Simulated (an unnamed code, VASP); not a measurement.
**Two plane-wave programs on Os**

File INCAR:

```
SYSTEM = Os
ALGO = Normal
EDIFF = 1E-6
ENCUT = 500
GGA = CA
GGA_COMPAT = .FALSE.
ISIF = 2
ISMEAR = -1
LASPH = .TRUE.
LCHARG = .FALSE.
LREAL = .FALSE.
LWAVE = .FALSE.
NBANDS = 23
NELM = 120
PREC = Accurate
SIGMA = 0.1
```

The input KPOINTS:

```
k-points
0
G
  6 6 4
  0 0 0
```

The input POSCAR:

```
Os
1.0
    2.7175247593      0.0000000000      0.0000000000
   -1.3587623796      2.3534454770      0.0000000000
    0.0000000000      0.0000000000      4.2844606214
Os
2
Direct
    0.3333333333      0.6666666667      0.2500000000
    0.6666666667      0.3333333333      0.7500000000
```

Input for the unnamed code:

```yaml
crystal:
  lattice:
    - [2.7175247593, 0.0, 0.0]
    - [-1.3587623796, 2.353445477, 0.0]
    - [0.0, 0.0, 4.2844606214]
  atoms:
    - { symbol: Os, position: [0.3333333333, 0.6666666667, 0.25] }
    - { symbol: Os, position: [0.6666666667, 0.3333333333, 0.75] }
hamiltonian:
  xc: lda
  pseudopotentials:
    kind: paw
    paw:
      Os: "pseudopotentials/Os.paw"
basis:
  ecutwfc: 420
  fft_grid_basis: typed
kpoints:
  mp_grid: { grid: [6, 6, 4], shift: [0, 0, 0] }
magnetization:
  spin_polarized: false
scf:
  occupations: { method: fermi_dirac, width: 0.1 }
  lower_state_search: "off"
output:
  stress: true
  write_density: true
  write_potential: true
  elf: true
  volumetric_format: npy
```

Alike in both runs: task single point; functional LDA; k mesh 6 × 6 × 4; occupations fermi-dirac, width 0.1 eV; no spin polarisation.

```csv
,VASP,unnamed code
version,VASP 6.6.1,unnamed code
potentials or method,"VASP PAW LDA potentials, release 64 (Os_sv_GW), cutoff 500 eV","plane waves (420 eV) with PAW, scalar-relativistic"
valence electrons in the cell,32,32
```

|  | VASP | unnamed code | unnamed code less VASP |
| --- | --- | --- | --- |
| pressure (GPa) | 0.3 | 1.0 | +0.72 |
| traceless stress, the component that is largest in VASP (GPa) | -3.02 | -3.11 | -0.087 |

LDA's correlation is that of Perdew and Zunger in VASP and of Perdew and Wang (1992) in the unnamed code.

The k mesh is coarse, so the values compare programs but aren't converged. Neither program's run includes spin-orbit coupling.

Time and hardware:

- unnamed code: 0.62 s of wall time on 2 threads of an Arm Neoverse V2, started by `dft run input.yaml --threads 2 --pin off --max-ram 5120MiB --backend cpu --events-out ev --progress --plain --runs-dir out`.

Each time is that of a single run on a shared host, so it is rough. A time includes anything else that the run computed. The unnamed code was a development build. These times show the scale of the cost.
